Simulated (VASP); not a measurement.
# Li2AlO2 (I4/mmm) in VASP: single point with PBE

Aim: the single point of Li2AlO2 with PBE.

Everything below comes from runs of VASP 6.6.1. Logs are shortened: lines on timing, memory, paths and dates and some standing lists are left out, and cuts for length are marked.

### Step 1. The cell of the first run

It takes space group I4/mmm (No. 139, tetragonal). Conventional cell: a = 3.749 Å, b = 3.749 Å, c = 6.962 Å, α = 90.00°, β = 90.00°, γ = 90.00°. Li (site symmetry 4mm) has 4 O at 1.95 Å and 1 Al at 2.29 Å and 1 Li at 2.38 Å within 2.6 Å. Al (site symmetry 4/mmm) has 10 Li at 2.29 to 2.91 Å and 8 O at 2.56 Å within 3.0 Å. Within 2.7 Å of O (site symmetry -4m2) lie 4 Li at 1.95 Å and 4 Al at 2.56 Å and 4 O at 2.65 Å.

The cell was generated, and may not be a known phase.

### Step 2. Single point, PBE

INCAR

```
  PREC = Accurate
  ENCUT = 750
  EDIFF = 1E-6
  ISMEAR = 0
  SIGMA = 0.2
  LREAL = F
  LASPH = T
  NELM = 120
  ALGO = Normal
  ISIF = 2
  LWAVE = F
  LCHARG = T
  GGA = PE
  LELF = T
  LVHAR = T
  NBANDS = 18
  GGA_COMPAT = F
```

KPOINTS

```
regular mesh
0
Gamma
  7 7 7
```

POSCAR

```
Li2AlO2
1.0
   -1.8745346355      1.8745346355      3.4808742188
    1.8745346355     -1.8745346355      3.4808742188
    1.8745346355      1.8745346355     -3.4808742188
Li Al O
2 1 2
Direct
    0.3292980911      0.3292980911      0.0000000000
    0.6707019089      0.6707019089      0.0000000000
    0.0000000000      0.0000000000      0.0000000000
    0.2500000000      0.7500000000      0.5000000000
    0.7500000000      0.2500000000      0.5000000000
```

Potentials or basis: VASP PAW PBE potentials, release 64 (Li_sv, Al, O).

Run with:

```
cat potpaw_PBE.64/Li_sv/POTCAR potpaw_PBE.64/Al/POTCAR potpaw_PBE.64/O/POTCAR > POTCAR
mpirun -np 1 vasp_std > vasp.out
```

OUTCAR:

```text
PREC = Accurate
   ENCUT = 750
   EDIFF = 1E-6
   ISMEAR = 0
   LREAL = F
   LASPH = T
   NELM = 120
   ISIF = 2
   GGA = PE

 ion  position               nearest neighbor table
   1  0.329  0.329  0.000-   4 1.95   5 1.95   4 1.95   5 1.95   3 2.29   2 2.38   3 2.91   3 2.91
                             3 2.91   3 2.91
   2  0.671  0.671  0.000-   4 1.95   5 1.95   4 1.95   5 1.95   3 2.29   1 2.38   3 2.91   3 2.91
                             3 2.91   3 2.91
   3  0.000  0.000  0.000-   1 2.29   2 2.29   5 2.56   4 2.56   4 2.56   5 2.56   4 2.56   5 2.56
                             5 2.56   4 2.56   2 2.91   2 2.91   2 2.91   1 2.91   2 2.91   1 2.91
   4  0.250  0.750  0.500-   1 1.95   2 1.95   1 1.95   2 1.95   3 2.56   3 2.56   3 2.56   3 2.56

   5  0.750  0.250  0.500-   1 1.95   2 1.95   1 1.95   2 1.95   3 2.56   3 2.56   3 2.56   3 2.56

  LATTYP: Found a body centered tetragonal cell.
 ALAT       =     3.7490692710
 C/A-ratio  =     1.8569271289

  Lattice vectors:

 A1 = (  -1.8745346355,   1.8745346355,   3.4808742188)
 A2 = (   1.8745346355,  -1.8745346355,   3.4808742188)
 A3 = (   1.8745346355,   1.8745346355,  -3.4808742188)

Analysis of symmetry for initial positions (statically):
=====================================================================
 Subroutine PRICEL returns:
 Original cell was already a primitive cell.

 Routine SETGRP: Setting up the symmetry group for a
 body centered tetragonal supercell.

 Subroutine GETGRP returns: Found 16 space group operations
 (whereof 16 operations were pure point group operations)
 out of a pool of 16 trial point group operations.

The static configuration has the point symmetry D_4h.

Analysis of symmetry for dynamics (positions and initial velocities):
=====================================================================
 Subroutine PRICEL returns:
 Original cell was already a primitive cell.

 Routine SETGRP: Setting up the symmetry group for a
 body centered tetragonal supercell.

 Subroutine GETGRP returns: Found 16 space group operations
 (whereof 16 operations were pure point group operations)
 out of a pool of 16 trial point group operations.

The dynamic configuration has the point symmetry D_4h.

 Subroutine INISYM returns: Found 16 space group operations
 (whereof 16 operations are pure point group operations),
 and found     1 'primitive' translations

----------------------------------------------------------------------------------------

                                     Primitive cell

  volume of cell :      48.9255

  direct lattice vectors                    reciprocal lattice vectors
    -1.874534636  1.874534636  3.480874219     0.000000000  0.266732868  0.143642076
     1.874534636 -1.874534636  3.480874219     0.266732868  0.000000000  0.143642076
     1.874534636  1.874534636 -3.480874219     0.266732868  0.266732868  0.000000000

  length of vectors
     4.375413755  4.375413755  4.375413755     0.302951265  0.302951265  0.377217240

  position of ions in fractional coordinates (direct lattice)
     0.329298091  0.329298091  0.000000000
     0.670701909  0.670701909  0.000000000
     0.000000000  0.000000000  0.000000000
     0.250000000  0.750000000  0.500000000
     0.750000000  0.250000000  0.500000000

  ion indices of the primitive-cell ions
   primitive index   ion index
                 1           1
                 2           2
                 3           3
                 4           4
                 5           5

----------------------------------------------------------------------------------------

 KPOINTS: regular mesh

Automatic generation of k-mesh.
 Grid dimensions read from file:
 generate k-points for:    7    7    7

 Generating k-lattice:

  Cartesian coordinates                     Fractional coordinates (reciprocal lattice)
     0.000000000  0.038104695  0.020520297     0.142857143  0.000000000  0.000000000
     0.038104695  0.000000000  0.020520297     0.000000000  0.142857143  0.000000000
     0.038104695  0.038104695  0.000000000     0.000000000  0.000000000  0.142857143

  Length of vectors
     0.043278752  0.043278752  0.053888177

  Shift w.r.t. Gamma in fractional coordinates (k-lattice)
     0.000000000  0.000000000  0.000000000

 Subroutine IBZKPT returns following result:
 ===========================================

 Found     40 irreducible k-points:

 Following reciprocal coordinates:
            Coordinates               Weight
  0.000000  0.000000  0.000000      1.000000
  0.142857  0.000000 -0.000000      8.000000
  0.285714  0.000000 -0.000000      8.000000
  0.428571  0.000000  0.000000      8.000000
  0.142857  0.142857 -0.000000      8.000000
  0.285714  0.142857  0.000000     16.000000
[... 16 lines left out ...]
 -0.142857  0.285714  0.142857      8.000000
 -0.428571  0.428571  0.142857      8.000000
 [... further k-points ...]
   k-points           NKPTS =     40   k-points in BZ     NKDIM =     40   number of bands    NBANDS=     18
   number of dos      NEDOS =    301   number of ions     NIONS =      5
   total plane-waves  NPLWV =  64000
   dimension x,y,z NGX =    40 NGY =   40 NGZ =   40
   dimension x,y,z NGXF=    80 NGYF=   80 NGZF=   80
   ions per type =               2   1   2
   NGX,Y,Z   is equivalent  to a cutoff of  15.20, 15.20, 15.20 a.u.
   NGXF,Y,Z  is equivalent  to a cutoff of  30.40, 30.40, 30.40 a.u.
 SYSTEM =  unknown system
   PREC   = accura    normal or accurate (medium, high low for compatibility)
   ISTART =      0    job   : 0-new  1-cont  2-samecut
   ICHARG =      2    charge: 1-file 2-atom 10-const
   ISPIN  =      1    spin polarized calculation?
   LNONCOLLINEAR =      F non collinear calculations
   LSORBIT =      F    spin-orbit coupling
   LASPH  =      T    aspherical Exc in radial PAW
   ENCUT  =  750.0 eV  55.12 Ry    7.42 a.u.   9.77  9.77  9.77*2*pi/ulx,y,z
   NELM   =    120;   NELMIN=  2; NELMDL= -5     # of ELM steps
   EDIFF  = 0.1E-05   stopping-criterion for ELM
   LREAL  =      F    real-space projection
   EDIFFG = 0.1E-04   stopping-criterion for IOM
   NSW    =      0    number of steps for IOM
   IBRION =     -1    ionic relax: 0-MD 1-quasi-New 2-CG
   NFREE  =      0    steps in history (QN), initial steepest desc. (CG)
   ISIF   =      2    stress and relaxation
   ISYM   =      2    0-nonsym 1-usesym 2-fastsym
   POTIM  = 0.5000    time-step for ionic-motion
   TEBEG  =    0.0;   TEEND  =   0.0 temperature during run
   PSTRESS=    0.0 pullay stress
   NELECT =      21.0000    total number of electrons
   NUPDOWN=      -1.0000    fix difference up-down
   EMIN   =  10.00;   EMAX   =-10.00  energy-range for DOS
   EFERMI =   0.00;   METHOD = LEGACY
   ISMEAR =     0;   SIGMA  =   0.20  broadening in eV -4-tet -1-fermi 0-gaus
   EFERMI_NEDOS =   21; number of points for ismear=-14 and -15
   IALGO  =     38    algorithm
   IMIX   =      4    mixing-type and parameters
     AMIX     =   0.40;   BMIX     =  1.00
     AMIX_MAG =   1.60;   BMIX_MAG =  1.00
  volume/ion in A,a.u.               =       9.79        66.03
  Fermi-wavevector in a.u.,A,eV,Ry     =   1.234912  2.333646 20.749004  1.525009
  Thomas-Fermi vector in A             =   2.369583
   LORBIT       =      0    0 simple, 1 ext, 2 COOP (PROOUT), +10 PAW based schemes
   GGA     = PE    functional components
   LHFCALC =     F    Hartree Fock is set to
   AEXX    =    0.0000 exact exchange contribution
   IVDW    =     0    specifies the selected vdW correction
   LEPSILON=     F    determine dielectric tensor
   LRPA    =     F    only Hartree local field effects (RPA)
 non-spin polarized calculation
 Gauss-broadening in eV      SIGMA  =   0.20
  energy-cutoff  :      750.00
  volume of cell :       48.93
 maximum number of plane-waves:      2307
   NGX = 19   NGY = 19   NGZ = 19

 number of electron      20.9999998 magnetization

 Free energy of the ion-electron system (eV)
  ---------------------------------------------------
  ext. energy  EPLUGINS =         0.00000000
  ---------------------------------------------------
  free energy    TOTEN  =       -22.56575961 eV

  energy without entropy =      -22.54244549  energy(sigma->0) =      -22.55410255

 E-fermi :   5.5105     XC(G=0): -10.2460

 val. band max:        5.4099197690   @ k =  -0.4286   0.1429   0.0000
 cond. band min:       5.5166369789   @ k =   0.2857   0.2857   0.1429
 fundamental gap:      0.1067172099
 Fermi energy:         5.5105287161

 k-point     1 :       0.0000    0.0000    0.0000
  band No.  band energies     occupation
      1     -39.9565      2.00000
      2     -39.8755      2.00000
      3     -13.2076      2.00000
      4     -11.5130      2.00000
      5       0.4258      2.00000
      6       0.4258      2.00000
[... 10 lines left out ...]
     17      16.1771      0.00000
     18      17.3992      0.00000

 k-point     2 :       0.1429    0.0000   -0.0000
  band No.  band energies     occupation
      1     -39.9532      2.00000
      2     -39.8780      2.00000
      3     -13.1353      2.00000
      4     -11.6129      2.00000
      5       0.2465      2.00000
      6       0.5260      2.00000
[... 10 lines left out ...]
     17      16.2689      0.00000
     18      17.3782      0.00000

 k-point     3 :       0.2857    0.0000   -0.0000
  band No.  band energies     occupation
      1     -39.9449      2.00000
      2     -39.8848      2.00000
      3     -12.9279      2.00000
      4     -11.8808      2.00000
      5      -0.2654      2.00000
      6       0.8284      2.00000
[... 412 lines left out ...]
 k-point    23 :      -0.1429    0.2857    0.1429
  band No.  band energies     occupation
      1     -39.9393      2.00000
      2     -39.8893      2.00000
      3     -12.6786      2.00000
      4     -12.1849      2.00000
      5      -0.3611      2.00000
      6       1.0046      2.00000
[... 10 lines left out ...]
     17      15.3297      0.00000
     18      17.0998      0.00000

 k-point    24 :      -0.4286    0.4286    0.1429
  band No.  band energies     occupation
      1     -39.9315      2.00000
      2     -39.8949      2.00000
      3     -12.4426      2.00000
      4     -12.4040      2.00000
      5      -1.3250      2.00000
      6       0.1616      2.00000
[... 10 lines left out ...]
     17      15.9173      0.00000
     18      18.5973      0.00000

 [... further k-points ...]

------------------------ aborting loop because EDIFF is reached ----------------------------------------

  FORCE on cell =-STRESS in cart. coord.  units (eV):
  Direction    XX          YY          ZZ          XY          YZ          ZX
  --------------------------------------------------------------------------------------
  -------------------------------------------------------------------------------------
  Total        0.0306929      0.0306929      0.0057799      0.0000000      0.0000000      0.0000000
  in kB        1.0051085      1.0051085      0.1892764      0.0000000      0.0000000      0.0000000
  external PRESSURE =       0.7331645 kB  Pullay stress =       0.0000000 kB

 VOLUME and BASIS-vectors are now :
 -----------------------------------------------------------------------------
  energy-cutoff  :      750.00
  volume of cell :       48.93
      direct lattice vectors                 reciprocal lattice vectors
    -1.874534636  1.874534636  3.480874219     0.000000000  0.266732868  0.143642076
     1.874534636 -1.874534636  3.480874219     0.266732868  0.000000000  0.143642076
     1.874534636  1.874534636 -3.480874219     0.266732868  0.266732868  0.000000000

 POSITION                                       TOTAL-FORCE (eV/Angst)
 -----------------------------------------------------------------------------------
      0.00000      0.00000      2.29249        -0.000000     -0.000000      0.015116
      0.00000      0.00000      4.66926        -0.000000     -0.000000     -0.015116
      0.00000      0.00000      0.00000         0.000000      0.000000      0.000000
      1.87453     -0.00000      1.74044         0.000000      0.000000      0.000000
     -0.00000      1.87453      1.74044         0.000000      0.000000      0.000000
 -----------------------------------------------------------------------------------
    total drift:                                0.000000      0.000000     -0.000000

  FREE ENERGIE OF THE ION-ELECTRON SYSTEM (eV)
  ---------------------------------------------------
  free  energy   TOTEN  =       -22.5657596057 eV

  energy  without entropy=      -22.5424454929  energy(sigma->0) =      -22.55410255
```

Run time: 88 s. Hardware: 1 thread of Intel Xeon 8481C, shared host; peak memory 0.25 GiB.

Results:

```yaml
Free_energy: -22.5658 eV
Pressure: 0.1 GPa
Largest_force: 0.015 eV/Å
Band_gap_on_the_k_mesh: zero (an odd number of electrons rules out a gap without spin polarisation)
```

Forces on the atoms (eV/Å):
```
Li   0.000  0.000  0.015
Li   0.000  0.000 -0.015
Al   0.000  0.000  0.000
O    0.000  0.000  0.000
O    0.000  0.000  0.000
```

Stress tensor (GPa, compression positive):
```
0.10 0.00 0.00
0.00 0.10 0.00
0.00 0.00 0.02
```

Levels at points of the mesh, in eV from the Fermi level:
```
           k point  band 7  band 8  band 9  band 10  band 11  band 12  band 13  band 14
(0.00, 0.00, 0.00)   -4.41   -3.75   -3.48    -2.05    -2.05     3.00     3.00     3.98
```

The gap in the log of VASP goes by the Fermi energy; the results here count the filled bands.